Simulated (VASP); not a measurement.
Wanted: the native input for a VASP 6.6.1 run.

* Task: single point
* Functional: PBE
* Potentials or basis: VASP PAW PBE potentials, release 64 (Ti_sv, Si)
* Cutoff: 520 eV
* k mesh: 7 × 7 × 7
* Occupations: fermi-dirac, width 0.05 eV
* Spin: no spin polarisation
* Hubbard terms: Ti d U = 4.0 eV
* Dipole correction: no
* Further INCAR settings: ALGO = Normal; EDIFF = 1e-07; NBANDS = 29

The structure of TiSi2 lies in POSCAR:

```
TiSi2
1.0
    0.0000000000      4.1175163063      4.2628978354
    2.3895119538      0.0000000000      4.2628978354
    2.3895119538      4.1175163063      0.0000000000
Ti Si
2 4
Direct
    0.7500000000      0.7500000000      0.7500000000
    0.5000000000      0.5000000000      0.5000000000
    0.4125656100      0.0874343900      0.4125656100
    0.0874343900      0.4125656100      0.0874343900
    0.1625656100      0.8374343900      0.1625656100
    0.8374343900      0.1625656100      0.8374343900
```

One way to write it, as run:

INCAR

```
ALGO     = Normal         # electronic algorithm
EDIFF    = 1E-7           # SCF threshold, eV
ENCUT    = 520            # plane-wave cutoff, eV
GGA      = PE             # functional
ISIF     = 2              # what is computed and relaxed
ISMEAR   = -1             # smearing method
LASPH    = T              # aspherical terms in the spheres
LCHARG   = T              # write CHGCAR
LDAU     = T              # DFT+U
LDAUJ    = 0 0          
LDAUL    = 2 -1           # shell
LDAUPRINT= 1            
LDAUTYPE = 2            
LDAUU    = 4 0            # U, eV
LELF     = T              # ELF
LMAXMIX  = 4              # l up to which the mixer works
LREAL    = F              # projectors in reciprocal space
LVHAR    = T            
LWAVE    = F              # write WAVECAR
NBANDS   = 29             # bands
NELM     = 150            # most SCF steps
PREC     = Accurate       # precision mode
SIGMA    = 0.05           # smearing width, eV
```

KPOINTS

```
k-points
0
Gamma
  7 7 7
```

Potentials or basis: VASP PAW PBE potentials, release 64 (Ti_sv, Si).

Run with:

```console
$ cat potpaw_PBE.64/Ti_sv/POTCAR potpaw_PBE.64/Si/POTCAR > POTCAR
$ mpirun -np 1 vasp_std > vasp.out
```

It gave:

- Pressure: 6.9 GPa
- Largest force: 0.114 eV/Å
- Band gap on the k mesh: zero (bands 20 and 21 overlap by 1.94 eV)

Caveat: the cell stands under pressure; U without spin polarisation on a metal has little footing; the U is typed as a test and isn't derived for this compound.

It took 100 s on 1 thread of Intel(R) Xeon(R) 6975P-C (Granite Rapids), with other jobs on the host, peak memory 0.3 GiB.
